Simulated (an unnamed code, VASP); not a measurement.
InGaP2 in VASP and in the unnamed code

The input POSCAR:

```
InGaP2
1.0
    4.0043302166      0.0000000000      0.0000000000
    0.0000000000      4.0043302166      0.0000000000
    0.0000000000      0.0000000000      5.7125965215
Ga P In
1 2 1
Direct
    0.0000000000      0.0000000000      0.0000000000
    0.0000000000      0.5000000000      0.2286480191
    0.5000000000      0.0000000000      0.7713519809
    0.5000000000      0.5000000000      0.5000000000
```

Contents of INCAR.step1:

```
ALGO = Normal
EDIFF = 1E-5
ENCUT = 550
GGA = PE
GGA_COMPAT = F
ISMEAR = 0
LASPH = T
LCHARG = F
LREAL = F
LWAVE = T
NBANDS = 26
NELM = 120
PREC = Accurate
SIGMA = 0.01
```

The input INCAR.step2:

```
ALGO = Normal
EDIFF = 1E-6
ENCUT = 550
GGA_COMPAT = F
ISIF = 2
ISMEAR = 0
ISTART = 1
LASPH = T
LCHARG = T
LELF = T
LMIXTAU = T
LREAL = F
LVHAR = T
LWAVE = F
METAGGA = R2SCAN
NBANDS = 26
NELM = 120
PREC = Accurate
SIGMA = 0.01
```

Contents of KPOINTS:

```
k-points
0
Gamma
  6 6 4
```

Input for the unnamed code:

```yaml
crystal:
  lattice:
    - [4.0043302166, 0.0, 0.0]
    - [0.0, 4.0043302166, 0.0]
    - [0.0, 0.0, 5.7125965215]
  atoms:
    - { symbol: Ga, position: [0.0, 0.0, 0.0] }
    - { symbol: P, position: [0.0, 0.5, 0.2286480191] }
    - { symbol: In, position: [0.5, 0.5, 0.5] }
    - { symbol: P, position: [0.5, 0.0, 0.7713519809] }
kpoints:
  mp_grid: { grid: [6, 6, 4] }
hamiltonian:
  xc: r2scan
scf:
  occupations: { method: fixed }
  n_extra_bands: 5
output:
  forces: true
  stress: true
  eigenvalues: true
```

Alike in both runs: task single point; functional r2SCAN; k mesh 6 × 6 × 4; no spin polarisation.

```csv
,VASP,unnamed code
version,VASP 6.6.1,unnamed code
potentials or method,"VASP PAW PBE potentials, release 64 (Ga_d, P, In_d)","plane waves, PAW"
plane-wave cutoff (eV),550,500
occupations,"gaussian, width 0.01 eV",fixed
valence electrons in the cell,36,36
```

VASP gave:

| Quantity | Value |
| --- | --- |
| gap on the k mesh at the Fermi level (eV) | 1.35 |
| pressure (GPa) | -0.1 |
| rms of the force components (eV/Å) | 0.004 |

Task: Which values does the unnamed code return?

Result: gap on the k mesh at the Fermi level (eV): 1.36; pressure (GPa): 0.0; rms of the force components (eV/Å): 0.000.

VASP's potentials were made for PBE, not for r2SCAN.

How long it took:

- unnamed code: 8.7 s of wall time on 2 threads of an Arm Neoverse V1, started by `dft run input.yaml --threads 2 --pin off --max-ram 2764MiB --backend cpu --events-out ev --progress --plain --runs-dir out`.

Each run was timed once on a host shared with other jobs, which can slow it. A time includes anything else that the run computed. The unnamed code was a development build. These times show the scale of the cost.
